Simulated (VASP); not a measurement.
# NiO (Fm-3m) in VASP: single point with PBE

Aim: the single point of NiO with PBE.

Program: VASP 6.6.1. These are calculated values, not measurements. Logs are shortened: lines on timing, memory, paths and dates and some standing lists are left out, and cuts for length are marked.

**1. The cell of the first run**

Symmetry: Fm-3m, No. 225, cubic system. Conventional cell: a = 4.186 Å, b = 4.186 Å, c = 4.186 Å, α = 90.00°, β = 90.00°, γ = 90.00°. Within 2.8 Å of Ni (site symmetry m-3m) lie 6 O at 2.09 Å. Within 2.8 Å of O (site symmetry m-3m) lie 6 Ni at 2.09 Å.

**2. Single point, PBE**

INCAR reads:

```
SYSTEM = NiO
  ALGO = Normal
  EDIFF = 1E-7
  ENCUT = 520
  GGA = PE
  ISIF = 2
  ISMEAR = -1
  LASPH = .TRUE.
  LCHARG = .FALSE.
  LREAL = .FALSE.
  LWAVE = .FALSE.
  NBANDS = 15
  NELM = 60
  PREC = Accurate
  SIGMA = 0.05
```

KPOINTS reads:

```
k-points
0
G
  17 17 17
  0 0 0
```

POSCAR reads:

```
NiO
1.0
    0.0000000000      2.0931687937      2.0931687937
    2.0931687937      0.0000000000      2.0931687937
    2.0931687937      2.0931687937      0.0000000000
Ni O
1 1
Direct
    0.0000000000      0.0000000000      0.0000000000
    0.5000000000      0.5000000000      0.5000000000
```

Potentials or basis: VASP PAW PBE potentials, release 64 (Ni, O).

On the command line:

```bash
$ cat potpaw_PBE.64/Ni/POTCAR potpaw_PBE.64/O/POTCAR > POTCAR
$ mpirun -np 1 vasp_std > vasp.out
```

OUTCAR:

```text
SYSTEM = NiO
   EDIFF = 1E-7
   ENCUT = 520
   GGA = PE
   ISIF = 2
   ISMEAR = -1
   LASPH = .TRUE.
   LREAL = .FALSE.
   NELM = 60
   PREC = Accurate

 ion  position               nearest neighbor table
   1  0.000  0.000  0.000-   2 2.09   2 2.09   2 2.09   2 2.09   2 2.09   2 2.09
   2  0.500  0.500  0.500-   1 2.09   1 2.09   1 2.09   1 2.09   1 2.09   1 2.09

  LATTYP: Found a face centered cubic cell.
 ALAT       =     4.1863375874

  Lattice vectors:

 A1 = (   0.0000000000,   2.0931687937,   2.0931687937)
 A2 = (   2.0931687937,   0.0000000000,   2.0931687937)
 A3 = (   2.0931687937,   2.0931687937,   0.0000000000)

Analysis of symmetry for initial positions (statically):
=====================================================================
 Subroutine PRICEL returns:
 Original cell was already a primitive cell.

 Routine SETGRP: Setting up the symmetry group for a
 face centered cubic supercell.

 Subroutine GETGRP returns: Found 48 space group operations
 (whereof 48 operations were pure point group operations)
 out of a pool of 48 trial point group operations.

The static configuration has the point symmetry O_h .

Analysis of symmetry for dynamics (positions and initial velocities):
=====================================================================
 Subroutine PRICEL returns:
 Original cell was already a primitive cell.

 Routine SETGRP: Setting up the symmetry group for a
 face centered cubic supercell.

 Subroutine GETGRP returns: Found 48 space group operations
 (whereof 48 operations were pure point group operations)
 out of a pool of 48 trial point group operations.

The dynamic configuration has the point symmetry O_h .

 Subroutine INISYM returns: Found 48 space group operations
 (whereof 48 operations are pure point group operations),
 and found     1 'primitive' translations

----------------------------------------------------------------------------------------

                                     Primitive cell

  volume of cell :      18.3418

  direct lattice vectors                    reciprocal lattice vectors
     0.000000000  2.093168794  2.093168794    -0.238872279  0.238872279  0.238872279
     2.093168794  0.000000000  2.093168794     0.238872279 -0.238872279  0.238872279
     2.093168794  2.093168794  0.000000000     0.238872279  0.238872279 -0.238872279

  length of vectors
     2.960187696  2.960187696  2.960187696     0.413738924  0.413738924  0.413738924

  position of ions in fractional coordinates (direct lattice)
     0.000000000  0.000000000  0.000000000
     0.500000000  0.500000000  0.500000000

[... 76 lines left out ...]
   EDIFF  = 0.1E-06   stopping-criterion for ELM
   LREAL  =      F    real-space projection
   EDIFFG = 0.1E-05   stopping-criterion for IOM
   NSW    =      0    number of steps for IOM
   IBRION =     -1    ionic relax: 0-MD 1-quasi-New 2-CG
   NFREE  =      0    steps in history (QN), initial steepest desc. (CG)
   ISIF   =      2    stress and relaxation
   ISYM   =      2    0-nonsym 1-usesym 2-fastsym
   POTIM  = 0.5000    time-step for ionic-motion
   TEBEG  =    0.0;   TEEND  =   0.0 temperature during run
   PSTRESS=    0.0 pullay stress
   NELECT =      16.0000    total number of electrons
   NUPDOWN=      -1.0000    fix difference up-down
   EMIN   =  10.00;   EMAX   =-10.00  energy-range for DOS
   EFERMI =   0.00;   METHOD = LEGACY
   ISMEAR =    -1;   SIGMA  =   0.05  broadening in eV -4-tet -1-fermi 0-gaus
   EFERMI_NEDOS =   21; number of points for ismear=-14 and -15
   IALGO  =     38    algorithm
   IMIX   =      4    mixing-type and parameters
     AMIX     =   0.40;   BMIX     =  1.00
     AMIX_MAG =   1.60;   BMIX_MAG =  1.00
  volume/ion in A,a.u.               =       9.17        61.89
  Fermi-wavevector in a.u.,A,eV,Ry     =   1.564230  2.955966 33.290940  2.446815
  Thomas-Fermi vector in A             =   2.666884
   LORBIT       =      0    0 simple, 1 ext, 2 COOP (PROOUT), +10 PAW based schemes
   GGA     = PE    functional components
[... 5 lines left out ...]
 non-spin polarized calculation
  energy-cutoff  :      520.00
  volume of cell :       18.34
 maximum number of plane-waves:       531
 NGX is ok and might be reduce to    24
   NGX = 11   NGY = 11   NGZ = 11

 number of electron      16.0000007 magnetization

 Free energy of the ion-electron system (eV)
  ---------------------------------------------------
  ext. energy  EPLUGINS =         0.00000000
  ---------------------------------------------------
  free energy    TOTEN  =       -11.38231030 eV

  energy without entropy =      -11.36581039  energy(sigma->0) =      -11.37406035

 E-fermi :   7.7648     XC(G=0): -12.6447

 val. band max:        7.7646741711   @ k =  -0.4118   0.2353   0.0000
 cond. band min:       7.7848523853   @ k =  -0.4118   0.3529   0.0588
 fundamental gap:      0.0201782142
 Fermi energy:         7.7647893806

 k-point     1 :       0.0000    0.0000    0.0000
  band No.  band energies     occupation
      1     -12.6198      2.00000
      2       4.6827      2.00000
      3       4.6827      2.00000
      4       4.6827      2.00000
      5       5.9264      2.00000
      6       5.9265      2.00000
      7       5.9265      2.00000
      8       6.2448      2.00000
      9       6.2448      2.00000
     10       9.3691      0.00000
     11      25.5960      0.00000
     12      26.8193      0.00000
     13      26.8193      0.00000
     14      26.8193      0.00000
[... 401 lines left out ...]
      2       3.1658      2.00000
      3       3.7960      2.00000
      4       4.0646      2.00000
      5       6.0374      2.00000
      6       6.1773      2.00000
      7       6.2867      2.00000
      8       6.7462      2.00000
      9       7.3154      1.99975
     10      10.6882      0.00000
     11      22.5745      0.00000
     12      24.9589      0.00000
     13      26.5920      0.00000
     14      28.0032      0.00000
     15      28.4500      0.00000

 [... further k-points ...]
[... 5 lines left out ...]
  --------------------------------------------------------------------------------------
  -------------------------------------------------------------------------------------
  Total       -0.4140109     -0.4140109     -0.4140109     -0.0000000     -0.0000000      0.0000000
  in kB      -36.1642618    -36.1642618    -36.1642618     -0.0000000     -0.0000000      0.0000000
  external PRESSURE =     -36.1642618 kB  Pullay stress =       0.0000000 kB

 VOLUME and BASIS-vectors are now :
 -----------------------------------------------------------------------------
  energy-cutoff  :      520.00
  volume of cell :       18.34
      direct lattice vectors                 reciprocal lattice vectors
     0.000000000  2.093168794  2.093168794    -0.238872279  0.238872279  0.238872279
     2.093168794  0.000000000  2.093168794     0.238872279 -0.238872279  0.238872279
     2.093168794  2.093168794  0.000000000     0.238872279  0.238872279 -0.238872279

 POSITION                                       TOTAL-FORCE (eV/Angst)
 -----------------------------------------------------------------------------------
      0.00000      0.00000      0.00000         0.000000      0.000000      0.000000
      2.09317      2.09317      2.09317        -0.000000     -0.000000     -0.000000
 -----------------------------------------------------------------------------------
    total drift:                                0.000000     -0.000000     -0.000000

  FREE ENERGIE OF THE ION-ELECTRON SYSTEM (eV)
  ---------------------------------------------------
  free  energy   TOTEN  =       -11.3823103037 eV

  energy  without entropy=      -11.3658103925  energy(sigma->0) =      -11.37406035
```

OSZICAR:

```text
N       E                     dE             d eps       ncg     rms          rms(c)
DAV:   1     0.780601265104E+02    0.78060E+02   -0.77086E+03  5166   0.136E+03
DAV:   2    -0.925009435898E+01   -0.87310E+02   -0.76972E+02  5405   0.259E+02
DAV:   3    -0.135569042035E+02   -0.43068E+01   -0.41842E+01  5825   0.617E+01
DAV:   4    -0.135966277269E+02   -0.39724E-01   -0.39706E-01  5990   0.584E+00
DAV:   5    -0.135975383702E+02   -0.91064E-03   -0.91063E-03  6170   0.909E-01    0.128E+01
DAV:   6    -0.130107858312E+02    0.58675E+00   -0.12995E+01  5153   0.690E+01    0.151E+01
DAV:   7    -0.114502846630E+02    0.15605E+01   -0.61857E+00  5413   0.609E+01    0.482E+00
DAV:   8    -0.113850462359E+02    0.65238E-01   -0.38739E-01  6320   0.109E+01    0.178E+00
DAV:   9    -0.113830923972E+02    0.19538E-02   -0.29314E-02  5693   0.220E+00    0.268E-01
DAV:  10    -0.113823842794E+02    0.70812E-03   -0.39791E-03  6395   0.138E+00    0.104E-01
DAV:  11    -0.113823234490E+02    0.60830E-04   -0.52338E-04  7450   0.327E-01    0.522E-02
DAV:  12    -0.113823093504E+02    0.14099E-04   -0.45220E-05  6767   0.107E-01    0.462E-03
DAV:  13    -0.113823102107E+02   -0.86032E-06   -0.30015E-06  5881   0.174E-02    0.154E-03
DAV:  14    -0.113823103037E+02   -0.92952E-07   -0.11588E-07  4604   0.719E-03
   1 F= -.11382310E+02 E0= -.11374060E+02  d E =-.164999E-01
```

Run time: 86 s. Hardware: 1 thread of AMD EPYC 7R43 (Zen 3), shared host; peak memory 0.14 GiB.

Results:

```yaml
Free_energy: -11.3823 eV
Pressure: -3.6 GPa
Band_gap_on_the_k_mesh: zero (band 8 reaches 9.02 eV, above the bottom of band 9 at 6.24 eV)
```

Levels at points of the mesh, in eV from the Fermi level:
```
           k point  band 6  band 7  band 8  band 9  band 10  band 11
(0.00, 0.00, 0.00)   -1.84   -1.84   -1.52   -1.52     1.60    17.83
```

Caveat: the run has no spin polarisation; semilocal functionals often make such compounds metallic where correlation or magnetic order opens a gap, which also shifts bond lengths. With open d or f shells a metallic result of PBE can be an artefact of self-interaction; +U or a hybrid may open a gap.
